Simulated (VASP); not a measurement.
## Si5PdW2: single point with PBE

The system is Si5PdW2.

```
CELL_PARAMETERS angstrom
-2.48040 2.48040 5.35139
2.48040 -2.48040 5.35139
2.48040 2.48040 -5.35139
ATOMIC_POSITIONS crystal
Si 0.50000 0.00000 0.50000
Si 0.00000 0.50000 0.50000
Si 0.75000 0.25000 0.50000
Si 0.25000 0.75000 0.50000
Si 0.50000 0.50000 0.00000
Pd 0.00000 0.00000 0.00000
W 0.26400 0.26400 0.00000
W 0.73600 0.73600 0.00000
```

The cell was generated, and may not be a known phase.

- Program: VASP 6.6.1
- Task: single point
- Functional: PBE
- Potentials or basis: VASP PAW PBE potentials, release 64 (Si, Pd, W_sv)
- Cutoff: 500 eV
- k mesh: 4 × 4 × 4
- Occupations: gaussian, width 0.2 eV
- Spin: no spin polarisation
- Dipole correction: no
- Further INCAR settings: ALGO = Normal; EDIFF = 1e-06; NBANDS = 39

| Property | Result |
| --- | --- |
| Pressure | 0.2 GPa |
| Largest force | 0.003 eV/Å |
| Band gap on the k mesh | zero (bands 29 and 30 overlap by 0.40 eV) |

Forces on the atoms (eV/Å):
```
Si   0.000  0.000  0.000
Si   0.000  0.000  0.000
Si   0.000  0.000  0.000
Si   0.000  0.000  0.000
Si   0.000  0.000  0.000
Pd   0.000  0.000  0.000
W    0.000  0.000  0.003
W    0.000  0.000 -0.003
```

Stress tensor (GPa, compression positive):
```
0.08 0.00 0.00
0.00 0.08 0.00
0.00 0.00 0.31
```

Levels at points of the mesh, in eV from the Fermi level:
```
           k point  band 27  band 28  band 29  band 30  band 31  band 32
(0.00, 0.00, 0.00)    -0.81    -0.72    -0.23    -0.23     0.39     0.39
(0.50, 0.00, 0.00)    -0.82    -0.54    -0.35    -0.17     0.53     0.79
(0.50, 0.50, 0.00)    -0.30    -0.17    -0.04     1.09     1.22     1.30
(0.50, 0.50, 0.50)    -1.16    -0.69    -0.13    -0.09    -0.09     0.96
```

Wall time 2.9 min on 1 thread of Intel Xeon 8481C (shared host), peak memory 0.35 GiB.

Caveat: spin-orbit coupling is left out, which moves the levels of the heavy elements.
